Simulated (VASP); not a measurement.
# SrO (Fm-3m) in VASP: a series of runs, part 2 of 2

VASP 6.6.1.

### 4 Single point, LDA

The input, INCAR:

```
PREC = Accurate
ENCUT = 600
EDIFF = 1E-6
ISMEAR = 0
SIGMA = 0.02
LREAL = False
LASPH = True
NELM = 120
ALGO = Normal
ISIF = 2
LWAVE = False
LCHARG = True
GGA = CA
LELF = True
LVHAR = True
NBANDS = 24
GGA_COMPAT = False
```

The input, KPOINTS:

```
regular mesh
0
Gamma
  6 6 6
```

The input, POSCAR:

```
SrO
1.0
    3.5812699234      0.0000000000      0.0000000000
    0.0000000000      3.5812699234      0.0000000000
    0.0000000000      0.0000000000      5.0646804788
Sr O
2 2
Direct
    0.0000000000      0.0000000000      0.0000000000
    0.5000000000      0.5000000000      0.5000000000
    0.5000000000      0.5000000000      0.0000000000
    0.0000000000      1.0000000000      0.5000000000
```

Potentials or basis: VASP PAW LDA potentials, release 64 (Sr_sv, O).

The run is started by

```console
cat potpaw_LDA.64/Sr_sv/POTCAR potpaw_LDA.64/O/POTCAR > POTCAR
mpirun -np 1 vasp_std > vasp.out
```

OUTCAR:

```text
PREC = Accurate
   ENCUT = 600
   EDIFF = 1E-6
   ISMEAR = 0
   LREAL = False
   LASPH = True
   NELM = 120
   ISIF = 2
   GGA = CA

 ion  position               nearest neighbor table
   1  0.000  0.000  0.000-   4 2.53   4 2.53   3 2.53   3 2.53   3 2.53   3 2.53   2 3.58   2 3.58
                             2 3.58   2 3.58   2 3.58   2 3.58   2 3.58   2 3.58
   2  0.500  0.500  0.500-   3 2.53   3 2.53   4 2.53   4 2.53   4 2.53   4 2.53   1 3.58   1 3.58
                             1 3.58   1 3.58   1 3.58   1 3.58   1 3.58   1 3.58
   3  0.500  0.500  0.000-   2 2.53   2 2.53   1 2.53   1 2.53   1 2.53   1 2.53
   4  0.000  0.000  0.500-   1 2.53   1 2.53   2 2.53   2 2.53   2 2.53   2 2.53

  LATTYP: Found a simple tetragonal cell.
 ALAT       =     3.5812699234
 C/A-ratio  =     1.4142135575

  Lattice vectors:

 A1 = (   3.5812699234,   0.0000000000,   0.0000000000)
 A2 = (   0.0000000000,   3.5812699234,   0.0000000000)
 A3 = (   0.0000000000,   0.0000000000,   5.0646804788)

Analysis of symmetry for initial positions (statically):
=====================================================================
 Subroutine PRICEL returns following result:

[... 194 lines left out ...]
 cond. band min:       4.6306145646   @ k =   0.5000   0.5000   0.0000
 fundamental gap:      3.0608642489
 Fermi energy:         1.7576246445

 k-point     1 :       0.0000    0.0000    0.0000
  band No.  band energies     occupation
      1     -30.3669      2.00000
      2     -30.1384      2.00000
      3     -13.2483      2.00000
      4     -13.2427      2.00000
      5     -13.2003      2.00000
      6     -12.4828      2.00000
[... 637 lines left out ...]
     23      11.0468      0.00000
     24      11.0468      0.00000

 [... further k-points ...]

------------------------ aborting loop because EDIFF is reached ----------------------------------------

  FORCE on cell =-STRESS in cart. coord.  units (eV):
  Direction    XX          YY          ZZ          XY          YZ          ZX
  --------------------------------------------------------------------------------------
  -------------------------------------------------------------------------------------
  Total        0.2806150      0.2806150      0.2808412      0.0000000      0.0000000      0.0000000
  in kB        6.9214220      6.9214220      6.9270004      0.0000000      0.0000000      0.0000000
  external PRESSURE =       6.9232815 kB  Pullay stress =       0.0000000 kB

 VOLUME and BASIS-vectors are now :
 -----------------------------------------------------------------------------
  energy-cutoff  :      600.00
  volume of cell :       64.96
      direct lattice vectors                 reciprocal lattice vectors
     3.581269923  0.000000000  0.000000000     0.279230558  0.000000000  0.000000000
     0.000000000  3.581269923  0.000000000     0.000000000  0.279230558  0.000000000
     0.000000000  0.000000000  5.064680479     0.000000000  0.000000000  0.197445822

 POSITION                                       TOTAL-FORCE (eV/Angst)
 -----------------------------------------------------------------------------------
      0.00000      0.00000      0.00000         0.000000      0.000000      0.000000
      1.79063      1.79063      2.53234        -0.000000     -0.000000     -0.000000
      1.79063      1.79063      0.00000         0.000000      0.000000      0.000000
      0.00000      0.00000      2.53234         0.000000      0.000000      0.000000
 -----------------------------------------------------------------------------------
    total drift:                                0.000000      0.000000     -0.000000

  FREE ENERGIE OF THE ION-ELECTRON SYSTEM (eV)
  ---------------------------------------------------
  free  energy   TOTEN  =       -26.7775872353 eV

  energy  without entropy=      -26.7775872353  energy(sigma->0) =      -26.77758724
```

OSZICAR:

```text
N       E                     dE             d eps       ncg     rms          rms(c)
DAV:   1     0.197255286708E+03    0.19726E+03   -0.18544E+04  1920   0.147E+03
DAV:   2    -0.198106309267E+02   -0.21707E+03   -0.20362E+03  2552   0.310E+02
DAV:   3    -0.307875238244E+02   -0.10977E+02   -0.10895E+02  3008   0.633E+01
DAV:   4    -0.311677539388E+02   -0.38023E+00   -0.38007E+00  2576   0.882E+00
DAV:   5    -0.311710803973E+02   -0.33265E-02   -0.33264E-02  2680   0.926E-01    0.266E+01
DAV:   6    -0.270734481521E+02    0.40976E+01   -0.19772E+01  2272   0.246E+01    0.329E+01
DAV:   7    -0.269233655399E+02    0.15008E+00   -0.16036E+00  2472   0.690E+00    0.214E+01
DAV:   8    -0.268037779994E+02    0.11959E+00   -0.76869E-01  2032   0.548E+00    0.325E+00
DAV:   9    -0.267769254385E+02    0.26853E-01   -0.88321E-02  2552   0.195E+00    0.704E-01
DAV:  10    -0.267778639143E+02   -0.93848E-03   -0.77533E-03  2400   0.516E-01    0.255E-01
DAV:  11    -0.267775706535E+02    0.29326E-03   -0.19274E-03  2528   0.258E-01    0.103E-01
DAV:  12    -0.267775927987E+02   -0.22145E-04   -0.17115E-04  2512   0.734E-02    0.338E-02
DAV:  13    -0.267775877492E+02    0.50495E-05   -0.10257E-05  2352   0.206E-02    0.194E-02
DAV:  14    -0.267775872353E+02    0.51389E-06   -0.25084E-06  1872   0.101E-02
   1 F= -.26777587E+02 E0= -.26777587E+02  d E =-.740541E-42
```

Run time: 1.9 min. Hardware: 1 thread of Intel Xeon 8481C, shared host; peak memory 0.2 GiB.

Results:

```yaml
Free_energy: -26.7776 eV
Pressure: 0.7 GPa
Band_gap_on_the_k_mesh: 3.06 eV
```
